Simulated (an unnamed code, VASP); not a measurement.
# One calculation of SrCdSiS4, two programs

File INCAR:

```
SYSTEM = SrCdSiS4
PREC = Accurate
ENCUT = 520
EDIFF = 1E-7
ISMEAR = 0
SIGMA = 0.1
LREAL = .FALSE.
LASPH = .TRUE.
NELM = 60
ALGO = Normal
ISIF = 2
LWAVE = .FALSE.
LCHARG = .FALSE.
GGA = PE
NBANDS = 63
```

KPOINTS

```
regular mesh
0
G
  2 4 4
  0 0 0
```

POSCAR

```
SrCdSiS4
1.0
   10.2821000000      0.0000000000      0.0000000000
    0.0000000000      5.0775500000      3.1849500000
    0.0000000000     -5.0775500000      3.1849500000
Sr Cd Si S
2 2 2 8
Direct
    0.0000000000      0.0000000000      0.0000000000
    0.5000000000      0.0000000000      0.0000000000
    0.7500000000      0.2738600000      0.6121400000
    0.2500000000      0.6121400000      0.2738600000
    0.7500000000      0.7057000000      0.2701000000
    0.2500000000      0.2701000000      0.7057000000
    0.4166000000      0.4641000000      0.9133000000
    0.5834000000      0.9133000000      0.4641000000
    0.0834000000      0.4641000000      0.9133000000
    0.9166000000      0.9133000000      0.4641000000
    0.7500000000      0.7091000000      0.9147000000
    0.2500000000      0.9147000000      0.7091000000
    0.7500000000      0.3282000000      0.1958000000
    0.2500000000      0.1958000000      0.3282000000
```

Input for the unnamed code:

```yaml
crystal:
  lattice:
    - [10.2821, 0.0, 0.0]
    - [0.0, 5.07755, 3.18495]
    - [0.0, -5.07755, 3.18495]
  atoms:
    - { symbol: Sr, position: [0.0, 0.0, 0.0] }
    - { symbol: Sr, position: [0.5, 0.0, 0.0] }
    - { symbol: Cd, position: [0.75, 0.27386, 0.61214] }
    - { symbol: Cd, position: [0.25, 0.61214, 0.27386] }
    - { symbol: Si, position: [0.75, 0.7057, 0.2701] }
    - { symbol: Si, position: [0.25, 0.2701, 0.7057] }
    - { symbol: S, position: [0.4166, 0.4641, 0.9133] }
    - { symbol: S, position: [0.5834, 0.9133, 0.4641] }
    - { symbol: S, position: [0.0834, 0.4641, 0.9133] }
    - { symbol: S, position: [0.9166, 0.9133, 0.4641] }
    - { symbol: S, position: [0.75, 0.7091, 0.9147] }
    - { symbol: S, position: [0.25, 0.9147, 0.7091] }
    - { symbol: S, position: [0.75, 0.3282, 0.1958] }
    - { symbol: S, position: [0.25, 0.1958, 0.3282] }
basis:
  ecutwfc: 420
kpoints:
  mp_grid: { grid: [2, 4, 4] }
hamiltonian:
  xc: pbe
scf:
  occupations: { method: gaussian, width: 0.1 }
output:
  forces: true
  stress: true
  eigenvalues: true
```

Alike in both runs: task single point; functional PBE; k mesh 2 × 4 × 4; occupations gaussian, width 0.1 eV; no spin polarisation.

|  | VASP | unnamed code |
| --- | --- | --- |
| version | VASP 6.6.1 | unnamed code |
| potentials or method | VASP PAW PBE potentials, release 64 (Sr_sv, Cd, Si, S) | scalar-relativistic, plane waves, PAW |
| plane-wave cutoff (eV) | 520 | 420 |
| valence electrons in the cell | 100 | 116 |

```csv
,VASP,unnamed code,unnamed code less VASP
gap on the k mesh at the Fermi level (eV),2.81,2.80,-0.011
least direct gap on the mesh (eV),2.93,2.92,-0.004
pressure (GPa),2.1,2.1,-0.06
"traceless stress, the component that is largest in VASP (GPa)",0.21,0.18,-0.033
rms of the force components (eV/Å),0.111,0.118,+0.0075
```

Atom by atom the forces differ by 0.020 eV/Å (rms over components). VASP's potentials hold 100 valence electrons a cell and the unnamed code's 116, so a difference there can come from the potentials and not from the codes.

Cost of the runs:

|  | unnamed code | VASP |
| --- | --- | --- |
| wall time | 3.1 s | not given |
| run on | 8 threads | 1 core |
| processor | Intel Xeon Platinum 8488C (Sapphire Rapids) | Intel Xeon Platinum 8259CL (Skylake/Cascade Lake) |
| launch command | `dft run input.yaml --threads 8 --pin off --max-ram 22528MiB --backend cpu --events-out ev --progress --plain --runs-dir out` | `mpirun -np 1 vasp_std > vasp.out` |

Each run was timed once on a shared host, so it is rough. A run may also have computed things that aren't shown. The unnamed code was a development build.
